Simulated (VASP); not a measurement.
## WCl3F2: single point with PBE

WCl3F2:

```xyz
6
Lattice="3.9894 0.0000 0.0000 -1.9947 3.4549 0.0000 0.0000 0.0000 8.3745" Properties=species:S:1:pos:R:3 pbc="T T T"
W     0.0000    0.0000    7.6695
Cl    0.0000    2.3033    0.0477
Cl    0.0000    2.3033    3.7715
Cl    0.0000    0.0000    5.5190
F     1.9947    1.1516    7.0489
F     1.9947    1.1516    1.0672
```

The cell was generated, and may not be a known phase.

```yaml
Program: VASP 6.6.1
Task: single point
Functional: PBE
Potentials_or_basis: VASP PAW PBE potentials, release 64 (W_sv, Cl, F)
Cutoff: 600 eV
k_mesh: 3 × 3 × 2
Occupations: gaussian, width 0.15 eV
Spin: no spin polarisation
```

```
Pressure               : 0.1 GPa
Largest force          : 0.021 eV/Å
Band gap on the k mesh : zero (an odd number of electrons rules out a gap without spin polarisation)
```

Forces on the atoms (eV/Å):
```
W    0.000  0.000  0.013
Cl   0.000  0.000  0.011
Cl   0.000  0.000 -0.005
Cl   0.000  0.000 -0.009
F    0.000  0.000 -0.021
F    0.000  0.000  0.012
```

Stress tensor (GPa, compression positive):
```
-0.06  0.00  0.00
 0.00 -0.06  0.00
 0.00  0.00  0.41
```

Levels at points of the mesh, in eV from the Fermi level:
| k point | band 23 | band 24 | band 25 | band 26 | band 27 | band 28 |
| --- | --- | --- | --- | --- | --- | --- |
| (0.00, 0.00, 0.00) | -0.81 | -0.81 | -0.01 | -0.01 | 2.10 | 2.87 |
| (0.00, 0.00, 0.50) | -0.75 | -0.75 | -0.06 | -0.06 | 2.12 | 2.87 |

It took 31 s on 1 thread of Intel Xeon 8481C, with other jobs on the host, peak memory 0.25 GiB.

Caveat: the k points lie up to 0.61 Å⁻¹ apart, too coarse for converged energies and pressures of a metal; spin-orbit coupling is left out, which moves the levels of the heavy elements; an odd number of electrons without spin polarisation forces a metal; a magnetic or distorted state may lie lower.
